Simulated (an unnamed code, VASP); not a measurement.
One calculation of MnSi, two programs

```
Mn Si
1.0
    -1.93253    1.93253    2.29301
     1.93253   -1.93253    2.29301
     1.93253    1.93253   -2.29301
Mn Si
1 1
Direct
  0.50000 0.50000 0.00000
  0.00000 0.00000 0.00000
```

Alike in both runs: task relaxation of cell and atoms; functional PBE; k mesh 6 × 6 × 6; occupations gaussian, width 0.1 eV; collinear spin.

|  | VASP | unnamed code |
| --- | --- | --- |
| version | VASP 6.6.1 | unnamed code |
| potentials or method | VASP PAW PBE potentials, release 64 (Mn_pv, Si), cutoff 600 eV | scalar-relativistic, plane waves, PAW |
| valence electrons in the cell | 17 | 19 |

VASP gave:

| Quantity | Value |
| --- | --- |
| gap on the k mesh at the Fermi level, each at its own relaxed structure (eV) | none |
| net moment per atom (μB) | 1.19 |
| size of the moment on the site where the two differ most (μB) | 2.50 |
| relaxed volume (Å³/atom) | 14.10 |
| relaxed cell length with the largest relative difference (Å) | 3.418 |

**Question.** Estimate the unnamed code's values.

**Answer.** gap on the k mesh at the Fermi level, each at its own relaxed structure (eV): none; net moment per atom (μB): 1.19; size of the moment on the site where the two differ most (μB): 2.41; relaxed volume (Å³/atom): 14.13; relaxed cell length with the largest relative difference (Å): 3.419.

Site moments also hang on the region over which each program counts them. A gap of «none» marks a metal or a gap that the smearing closes. VASP's potentials hold 17 valence electrons a cell and the unnamed code's 19, so a difference there can come from the potentials and not from the codes.

The k mesh is coarse, so the values compare programs but aren't converged. Noted on VASP's run: the volume moved by over 15 %.

How long it took:

|  | VASP | unnamed code |
| --- | --- | --- |
| wall time | not given | 8.5 s |
| run on | 1 core | 1 thread |
| processor | Intel Xeon 6975P-C (Granite Rapids) | Intel Xeon 6975P-C (Granite Rapids) |
| launch command | `mpirun -np 1 vasp_std > vasp.out` | `dft run input.yaml --threads 1 --pin off --max-ram 2560MiB --backend cpu --events-out ev --progress --plain --runs-dir out` |

Each run was timed once on a shared host, so it is rough. The unnamed code's time covers its whole relaxation, of 7 steps. The unnamed code was a development build.
